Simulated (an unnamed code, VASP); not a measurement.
**TaN in VASP and in the unnamed code**

```
Ta N
1.0
     0.00000    2.20857    2.20857
     2.20857    0.00000    2.20857
     2.20857    2.20857    0.00000
Ta N
1 1
Cartesian
  0.0000 0.0000 0.0000
  2.2086 2.2086 2.2086
```

Alike in both runs: functional PBE; k mesh 17 × 17 × 17; occupations fermi-dirac, width 0.08 eV; no spin polarisation.

The unnamed code relaxed the structure, and its values are those at the end. VASP's run is a single point on that final structure, the one shown.

|  | VASP | unnamed code |
| --- | --- | --- |
| version | VASP 6.6.1 | unnamed code |
| potentials or method | VASP PAW PBE potentials, release 64 (Ta_pv, N) | PAW with the unnamed code's default frozen-core files, scalar-relativistic |
| plane-wave cutoff (eV) | 520 | 420 |
| valence electrons in the cell | 16 | 18 |

```csv
,VASP,unnamed code,unnamed code less VASP
pressure (GPa),0.8,0.0,-0.78
```

VASP's potentials hold 16 valence electrons a cell and the unnamed code's 18, so a difference there can come from the potentials and not from the codes.

Neither program's run includes spin-orbit coupling.

How long it took:

|  | VASP | unnamed code |
| --- | --- | --- |
| wall time | not given | 8.9 s |
| run on | 1 core | 3 threads |
| processor | Intel Xeon 6975P-C (Granite Rapids) | Arm Neoverse V1 |
| launch command | `mpirun -np 1 vasp_std > vasp.out` | `dft run input.yaml --threads 3 --pin off --max-ram 8192MiB --backend cpu --events-out ev --progress --plain --runs-dir out` |

Each time is that of a single run on a host shared with other jobs, which can slow it. The unnamed code's time covers its whole relaxation, of 7 steps. The unnamed code was a development build. These times show the scale of the cost.
